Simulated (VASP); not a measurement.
A run of VASP 6.6.1 is set up as follows.

INCAR

```
PREC     = Accurate       # precision mode
ENCUT    = 500            # plane-wave cutoff, eV
EDIFF    = 1E-6           # SCF threshold, eV
ISMEAR   = 0              # smearing method
SIGMA    = 0.02           # smearing width, eV
LREAL    = F              # projectors in reciprocal space
LASPH    = T              # aspherical terms in the spheres
NELM     = 120            # most SCF steps
ALGO     = Normal         # electronic algorithm
ISIF     = 2              # what is computed and relaxed
LWAVE    = F              # write WAVECAR
LCHARG   = F              # write CHGCAR
GGA      = PE             # functional
NBANDS   = 26             # bands
GGA_COMPAT= F
```

The input KPOINTS:

```
regular mesh
0
Gamma
  9 9 4
```

The input POSCAR:

```
CdS
1.0
    4.1963020990      0.0000000000      0.0000000000
   -2.0981510495      3.6341042197      0.0000000000
    0.0000000000      0.0000000000      6.8304219190
Cd S
2 2
Direct
    0.3333333333      0.6666666667      0.0002356750
    0.6666666667      0.3333333333      0.5002356750
    0.3333333333      0.6666666667      0.3767643250
    0.6666666667      0.3333333333      0.8767643250
```

Potentials or basis: VASP PAW PBE potentials, release 64 (Cd, S).

Command:

```console
$ cat potpaw_PBE.64/Cd/POTCAR potpaw_PBE.64/S/POTCAR > POTCAR
$ mpirun -np 1 vasp_std > vasp.out
```

Problem. Estimate the band gap on the k mesh.

Solution. 1.11 eV.

Problem. Predict the pressure.

Solution. 0.3 GPa.

Cost: the PBE single point behind this (4 atoms in its input) took 59 s of wall time on one MPI rank of Intel Xeon (Emerald Rapids). The host was shared with other jobs, which can slow a run.
